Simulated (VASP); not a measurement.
# BN (P6_3/mmc) in VASP: a series of runs, part 2 of 2

VASP 6.6.1.

## 3. Relaxation of cell and atoms, PBE

This run uses another cell than the first one, of 5.93 Å³/atom.

Contents of INCAR:

```
SYSTEM = BN
PREC     = Accurate       ! precision mode
ENCUT    = 600            ! plane-wave cutoff, eV
EDIFF    = 1E-7           ! SCF threshold, eV
ISMEAR   = 0              ! smearing method
SIGMA    = 0.1            ! smearing width, eV
LREAL    = .FALSE.        ! projectors in reciprocal space
LASPH    = .TRUE.         ! aspherical terms in the spheres
NELM     = 120            ! most SCF steps
ALGO     = Normal         ! electronic algorithm
ISIF     = 3              ! what is computed and relaxed
LWAVE    = .FALSE.        ! write WAVECAR
LCHARG   = .FALSE.        ! write CHGCAR
GGA      = PE             ! functional
IBRION   = 2              ! ionic algorithm
NSW      = 100            ! ionic steps
EDIFFG   = -0.05          ! ionic threshold
GGA_COMPAT= .FALSE.      
NELMIN   = 4
```

Contents of KPOINTS:

```
Automatic mesh
0
G
  9 9 6
  0 0 0
```

Contents of POSCAR:

```
BN
1.0
    2.5500000000      0.0000000000      0.0000000000
   -1.2750000000      2.2083647797      0.0000000000
    0.0000000000      0.0000000000      4.2100000000
B N
2 2
Direct
    0.3333333333      0.6666666667      0.0000000000
    0.6666666667      0.3333333333      0.5000000000
    0.3333333333      0.6666666667      0.5000000000
    0.6666666667      0.3333333333      1.0000000000
```

Potentials or basis: VASP PAW PBE potentials, release 64 (B, N).

Started as:

```console
$ cat potpaw_PBE.64/B/POTCAR potpaw_PBE.64/N/POTCAR > POTCAR
$ mpirun -np 1 vasp_std > vasp.out
```

OUTCAR:

```text
SYSTEM = BN
   PREC = Accurate
   ENCUT = 600
   EDIFF = 1E-7
   ISMEAR = 0
   LREAL = .FALSE.
   LASPH = .TRUE.
   NELM = 120
   ISIF = 3
   GGA = PE
   IBRION = 2
   NSW = 100
   EDIFFG = -0.05
   NELMIN = 4

 ion  position               nearest neighbor table
   1  0.333  0.667  0.000-   4 1.47   4 1.47   4 1.47
   2  0.667  0.333  0.500-   3 1.47   3 1.47   3 1.47
   3  0.333  0.667  0.500-   2 1.47   2 1.47   2 1.47
   4  0.667  0.333  0.000-   1 1.47   1 1.47   1 1.47

  LATTYP: Found a hexagonal cell.
 ALAT       =     2.5500000000
 C/A-ratio  =     1.6509803922

  Lattice vectors:

 A1 = (   2.5500000000,   0.0000000000,   0.0000000000)
 A2 = (  -1.2750000000,   2.2083647797,   0.0000000000)
 A3 = (   0.0000000000,   0.0000000000,   4.2100000000)

Analysis of symmetry for initial positions (statically):
=====================================================================
 Subroutine PRICEL returns:
 Original cell was already a primitive cell.

 Routine SETGRP: Setting up the symmetry group for a
 hexagonal supercell.

 Subroutine GETGRP returns: Found 24 space group operations
 (whereof 12 operations were pure point group operations)
 out of a pool of 24 trial point group operations.

The static configuration has the point symmetry D_3h.
 The point group associated with its full space group is D_6h.

Analysis of symmetry for dynamics (positions and initial velocities):
=====================================================================
 Subroutine PRICEL returns:
 Original cell was already a primitive cell.

 Routine SETGRP: Setting up the symmetry group for a
 hexagonal supercell.

 Subroutine GETGRP returns: Found 24 space group operations
 (whereof 12 operations were pure point group operations)
 out of a pool of 24 trial point group operations.

The dynamic configuration has the point symmetry D_3h.
 The point group associated with its full space group is D_6h.

 Subroutine INISYM returns: Found 24 space group operations
 (whereof 12 operations are pure point group operations),
 and found     1 'primitive' translations

----------------------------------------------------------------------------------------

                                     Primitive cell

  volume of cell :      23.7079

  direct lattice vectors                    reciprocal lattice vectors
     2.550000000  0.000000000  0.000000000     0.392156863  0.226411870  0.000000000
    -1.275000000  2.208364780  0.000000000     0.000000000  0.452823741  0.000000000
     0.000000000  0.000000000  4.210000000     0.000000000  0.000000000  0.237529691

  length of vectors
     2.550000000  2.550000000  4.210000000     0.452823741  0.452823741  0.237529691

  position of ions in fractional coordinates (direct lattice)
     0.333333333  0.666666667  0.000000000
     0.666666667  0.333333333  0.500000000
     0.333333333  0.666666667  0.500000000
     0.666666667  0.333333333  0.000000000

  ion indices of the primitive-cell ions
   primitive index   ion index
                 1           1
                 2           2
                 3           3
                 4           4
[... 61 lines left out ...]
   NGXF,Y,Z  is equivalent  to a cutoff of  26.08, 26.08, 28.43 a.u.
 SYSTEM =  BN
   PREC   = accura    normal or accurate (medium, high low for compatibility)
   ISTART =      0    job   : 0-new  1-cont  2-samecut
   ICHARG =      2    charge: 1-file 2-atom 10-const
   ISPIN  =      1    spin polarized calculation?
   LNONCOLLINEAR =      F non collinear calculations
   LSORBIT =      F    spin-orbit coupling
   LASPH  =      T    aspherical Exc in radial PAW
   ENCUT  =  600.0 eV  44.10 Ry    6.64 a.u.   5.09  5.09  8.41*2*pi/ulx,y,z
   NELM   =    120;   NELMIN=  4; NELMDL= -5     # of ELM steps
   EDIFF  = 0.1E-06   stopping-criterion for ELM
   LREAL  =      F    real-space projection
   EDIFFG = -.5E-01   stopping-criterion for IOM
   NSW    =    100    number of steps for IOM
   IBRION =      2    ionic relax: 0-MD 1-quasi-New 2-CG
   NFREE  =      1    steps in history (QN), initial steepest desc. (CG)
   ISIF   =      3    stress and relaxation
   ISYM   =      2    0-nonsym 1-usesym 2-fastsym
   POTIM  = 0.5000    time-step for ionic-motion
   TEBEG  =    0.0;   TEEND  =   0.0 temperature during run
   PSTRESS=    0.0 pullay stress
   NELECT =      16.0000    total number of electrons
   NUPDOWN=      -1.0000    fix difference up-down
   EMIN   =  10.00;   EMAX   =-10.00  energy-range for DOS
   EFERMI =   0.00;   METHOD = LEGACY
   ISMEAR =     0;   SIGMA  =   0.10  broadening in eV -4-tet -1-fermi 0-gaus
   EFERMI_NEDOS =   21; number of points for ismear=-14 and -15
   IALGO  =     38    algorithm
   IMIX   =      4    mixing-type and parameters
     AMIX     =   0.40;   BMIX     =  1.00
     AMIX_MAG =   1.60;   BMIX_MAG =  1.00
  volume/ion in A,a.u.               =       5.93        40.00
  Fermi-wavevector in a.u.,A,eV,Ry     =   1.435987  2.713622 28.056005  2.062058
  Thomas-Fermi vector in A             =   2.555225
   LORBIT       =      0    0 simple, 1 ext, 2 COOP (PROOUT), +10 PAW based schemes
   GGA     = PE    functional components
   LHFCALC =     F    Hartree Fock is set to
   AEXX    =    0.0000 exact exchange contribution
   IVDW    =     0    specifies the selected vdW correction
   LEPSILON=     F    determine dielectric tensor
   LRPA    =     F    only Hartree local field effects (RPA)
 conjugate gradient relaxation of ions
 non-spin polarized calculation
 Gauss-broadening in eV      SIGMA  =   0.10
  energy-cutoff  :      600.00
  volume of cell :       23.71
 maximum number of plane-waves:       805
   NGX = 11   NGY = 11   NGZ = 17

--------------------------------------- Ionic step        1  -------------------------------------------

 number of electron      16.0000004 magnetization

 Free energy of the ion-electron system (eV)
  ---------------------------------------------------
  ext. energy  EPLUGINS =         0.00000000
  ---------------------------------------------------
  free energy    TOTEN  =       -33.00162329 eV

  energy without entropy =      -33.00162329  energy(sigma->0) =      -33.00162329

------------------------ aborting loop because EDIFF is reached ----------------------------------------

  FORCE on cell =-STRESS in cart. coord.  units (eV):
  Direction    XX          YY          ZZ          XY          YZ          ZX
  --------------------------------------------------------------------------------------
  -------------------------------------------------------------------------------------
  Total        0.9339195      0.9339195     10.9779700      0.0000000      0.0000000      0.0000000
  in kB       63.1141823     63.1141823    741.8900282      0.0000000      0.0000000      0.0000000
  external PRESSURE =     289.3727976 kB  Pullay stress =       0.0000000 kB
[... 291 lines left out ...]
--------------------------------------- Ionic step        9  -------------------------------------------

 number of electron      15.9999993 magnetization

 Free energy of the ion-electron system (eV)
  ---------------------------------------------------
  ext. energy  EPLUGINS =         0.00000000
  ---------------------------------------------------
  free energy    TOTEN  =       -34.83911367 eV

  energy without entropy =      -34.83911367  energy(sigma->0) =      -34.83911367

 E-fermi :   3.9603     XC(G=0): -10.8951

 val. band max:        3.4885067397   @ k =   0.3333   0.2222   0.0000
 cond. band min:       7.6384027134   @ k =   0.4444   0.1111   0.1667
 fundamental gap:      4.1498959737
 Fermi energy:         3.9602594391

 k-point     1 :       0.0000    0.0000    0.0000
  band No.  band energies     occupation
      1     -14.6251      2.00000
      2     -13.8902      2.00000
      3      -3.5003      2.00000
      4       0.3185      2.00000
      5       1.9497      2.00000
      6       1.9497      2.00000
      7       2.0808      2.00000
      8       2.0808      2.00000
      9       9.6687      0.00000
     10      14.6730      0.00000
     11      14.6730      0.00000
     12      15.0039      0.00000
[... 331 lines left out ...]
 k-point    24 :       0.3333    0.3333    0.1667
  band No.  band energies     occupation
      1     -10.6353      2.00000
      2     -10.6353      2.00000
      3      -4.6820      2.00000
      4      -4.3170      2.00000
      5      -3.8053      2.00000
      6      -3.8053      2.00000
      7       3.1076      2.00000
      8       3.1076      2.00000
      9       8.4244      0.00000
     10       8.4244      0.00000
     11      13.8630      0.00000
     12      16.9765      0.00000

 [... further k-points ...]

------------------------ aborting loop because EDIFF is reached ----------------------------------------

  FORCE on cell =-STRESS in cart. coord.  units (eV):
  Direction    XX          YY          ZZ          XY          YZ          ZX
  --------------------------------------------------------------------------------------
  -------------------------------------------------------------------------------------
  Total       -0.1496286     -0.1496286      0.0280305      0.0000000      0.0000000      0.0000000
  in kB       -7.5086513     -7.5086513      1.4066239      0.0000000      0.0000000      0.0000000
  external PRESSURE =      -4.5368929 kB  Pullay stress =       0.0000000 kB
[... 19 lines left out ...]
  FREE ENERGIE OF THE ION-ELECTRON SYSTEM (eV)
  ---------------------------------------------------
  free  energy   TOTEN  =       -34.8391136746 eV

  energy  without entropy=      -34.8391136746  energy(sigma->0) =      -34.83911367

 reached required accuracy - stopping structural energy minimisation
```

It took 72 s on 1 thread of Intel Xeon 8481C, shared host; peak memory 0.14 GiB.

What came out:

```yaml
Free_energy: -34.8391 eV
Relaxed_volume: 7.98 Å³/atom
Relaxed_cell: a = 2.514 Å, b = 2.514 Å, c = 5.835 Å, α = 90.00°, β = 90.00°, γ = 120.00°
Space_group_after_relaxing_to_0.1_Å: P6_3/mmc (No. 194)
Energy_gained_by_relaxing: 459.4 meV/atom
Ionic_steps: 9
Pressure_after_relaxing: -0.5 GPa
Band_gap_on_the_k_mesh: 4.15 eV (least direct gap 4.35 eV)
```

Stress tensor (GPa, compression positive):
```
-0.75  0.00  0.00
 0.00 -0.75  0.00
 0.00  0.00  0.14
```

Step by step:
```csv
step,energy change (eV),largest force (eV/Å),pressure (GPa),volume (Å³)
1,0.0000,0.0000,28.94,23.71
2,-1.0221,0.0000,-3.67,27.46
3,-1.4047,0.0000,-21.32,31.48
4,-1.8018,0.0000,10.64,31.04
5,-1.8286,0.0000,3.65,31.15
6,-1.8359,0.0000,1.87,31.58
7,-1.8374,0.0000,0.60,31.90
8,-1.8374,0.0000,0.67,31.89
9,-1.8375,0.0000,-0.45,31.93
```

Final structure:
```
B N
1.0
     2.51370    0.00000    0.00000
    -1.25685    2.17693    0.00000
     0.00000    0.00000    5.83452
B N
2 2
Direct
  0.33333 0.66667 0.00000
  0.66667 0.33333 0.50000
  0.33333 0.66667 0.50000
  0.66667 0.33333 0.00000
```

Levels at points of the mesh, in eV from the valence-band top:
```csv
k point,band 5,band 6,band 7,band 8,band 9,band 10,band 11,band 12
"(0.00, 0.00, 0.00)",-1.54,-1.54,-1.41,-1.41,6.18,11.18,11.18,11.52
"(0.00, 0.00, 0.50)",-1.47,-1.47,-1.47,-1.47,9.19,9.19,11.34,11.34
```

Caveat: the volume moved by over 15 % at a fixed basis, so the end points are rough.

## 4. Single point, PBE

This run uses another cell than the first one, of 5.93 Å³/atom.

Contents of INCAR:

```
PREC = Accurate
ENCUT = 600
EDIFF = 1E-6
ISMEAR = 0
SIGMA = 0.1
LREAL = False
LASPH = True
NELM = 120
ALGO = Normal
ISIF = 2
LWAVE = False
LCHARG = False
GGA = PE
NBANDS = 16
GGA_COMPAT = False
```

Contents of KPOINTS:

```
Automatic mesh
0
Gamma
  9 9 4
```

POSCAR is that of step 3.

Started as:

```console
$ cat potpaw_PBE.64/B/POTCAR potpaw_PBE.64/N/POTCAR > POTCAR
$ mpirun -np 1 vasp_std > vasp.out
```

Run time: 8.7 s. Hardware: 1 thread of Intel Xeon 8481C, shared host; peak memory 0.14 GiB.

The run converged. Its results:

```
Free energy            : -33.0053 eV
Pressure               : 28.9 GPa
Band gap on the k mesh : 3.21 eV (least direct gap 4.74 eV)
```

Stress tensor (GPa, compression positive):
```
 6.35  0.00  0.00
 0.00  6.35  0.00
 0.00  0.00 73.98
```

Levels at points of the mesh, in eV from the valence-band top:
```csv
k point,band 4,band 5,band 6,band 7,band 8,band 9,band 10,band 11,band 12,band 13
"(0.00, 0.00, 0.00)",-4.34,-4.34,-2.91,-2.91,-0.05,7.66,7.66,8.24,8.87,9.09
"(0.00, 0.00, 0.50)",-6.01,-3.66,-3.66,-3.66,-3.66,8.25,8.25,8.58,8.58,8.58
```

Caveat: the stress differs along the axes, from 6 to 74 GPa. A k mesh can miss the band edges.

## 5. Overview

| task | cell | k mesh | smearing | gap on the mesh (eV) | pressure (GPa) |
| --- | --- | --- | --- | --- | --- |
| single point | a = 2.511, b = 2.511, c = 8.465 Å, angles 90.0, 90.0, 120.0°, 4 atoms | 12 × 12 × 4 | gaussian 0.02 eV | 4.37 | 0.1 |
| relaxation of cell and atoms | relaxed from a = 2.550, b = 2.550, c = 4.210 Å, angles 90.0, 90.0, 120.0°, 4 atoms | 9 × 9 × 6 | gaussian 0.1 eV | 4.15 | -0.5 |
| single point | a = 2.550, b = 2.550, c = 4.210 Å, angles 90.0, 90.0, 120.0°, 4 atoms | 9 × 9 × 4 | gaussian 0.1 eV | 3.21 | 28.9 |

Alike in all rows: level PBE; potentials or basis VASP PAW PBE potentials, release 64 (B, N); no spin polarisation; cutoff (eV) 600.

Caveats: this functional lacks dispersion, which binds layers or chains, so the pressure and a relaxed spacing across them are unreliable (at least some runs); the volume moved by over 15 % at a fixed basis, so the end points are rough (at least some runs); the stress differs along the axes, from 6 to 74 GPa (at least some runs).

Absolute energies hang on the potentials; compare differences alone.
